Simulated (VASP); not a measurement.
Write the native input for VASP 6.6.1 that does the following.

- Task: relaxation of cell and atoms
- Functional: PBE
- Potentials or basis: VASP PAW PBE potentials, release 64 (La, Nb_sv, O)
- Cutoff: 600 eV
- k mesh: 6 × 6 × 4
- Occupations: gaussian, width 0.1 eV
- Spin: no spin polarisation
- Dipole correction: no
- Further INCAR settings: ALGO = Normal; EDIFF = 1e-07; IBRION = 2; EDIFFG = -0.04; NSW = 90; ISIF = 3

The structure of LaNbO lies in POSCAR:

```
LaNbO
1.0
    4.3097599000      0.0000000000      0.0000000000
   -2.1548799500      3.7323615500      0.0000000000
    0.0000000000      0.0000000000      6.9225539600
La Nb O
2 2 2
Direct
    0.0000000000      0.0000000000      0.7621793200
    0.0000000000      0.0000000000      0.2621793200
    0.6666666700      0.3333333300      0.9564505800
    0.3333333300      0.6666666700      0.4564505800
    0.3333333300      0.6666666700      0.0413700900
    0.6666666700      0.3333333300      0.5413700900
```

The cell was generated, and may not be a known phase.

These files were run (other wordings do the same):

INCAR

```
  PREC = Accurate
  ENCUT = 600
  EDIFF = 1E-7
  ISMEAR = 0
  SIGMA = 0.1
  LREAL = False
  LASPH = True
  NELM = 80
  ALGO = Normal
  ISIF = 3
  LWAVE = False
  LCHARG = False
  GGA = PE
  IBRION = 2
  NSW = 90
  EDIFFG = -0.04
```

KPOINTS

```
regular mesh
0
Gamma
  6 6 4
```

Potentials or basis: VASP PAW PBE potentials, release 64 (La, Nb_sv, O).

The run is started by

```sh
$ cat potpaw_PBE.64/La/POTCAR potpaw_PBE.64/Nb_sv/POTCAR potpaw_PBE.64/O/POTCAR > POTCAR
$ mpirun -np 1 vasp_std > vasp.out
```

Results of the run:

```
Relaxed volume                        : 17.64 Å³/atom
Relaxed cell                          : a = 3.378 Å, b = 3.378 Å, c = 10.711 Å, α = 90.00°, β = 90.00°, γ = 120.00°
Space group after relaxing (to 0.1 Å) : P6_3mc (No. 186)
Energy gained by relaxing             : 1084.6 meV/atom
Ionic steps                           : 38
Pressure after relaxing               : 0.0 GPa
Largest force after relaxing          : 0.033 eV/Å
Band gap on the k mesh                : zero (bands 30 and 31 overlap by 0.24 eV)
```

Caveat: a cell axis changed by over 15 % at a fixed basis, so the end point is rough; spin-orbit coupling is left out, which moves the levels of the heavy elements.

Wall time 75 min on 1 thread of Intel(R) Xeon(R) Platinum 8259CL CPU @ 2.50GHz (Skylake/Cascade Lake), with other jobs on the host, peak memory 0.34 GiB.
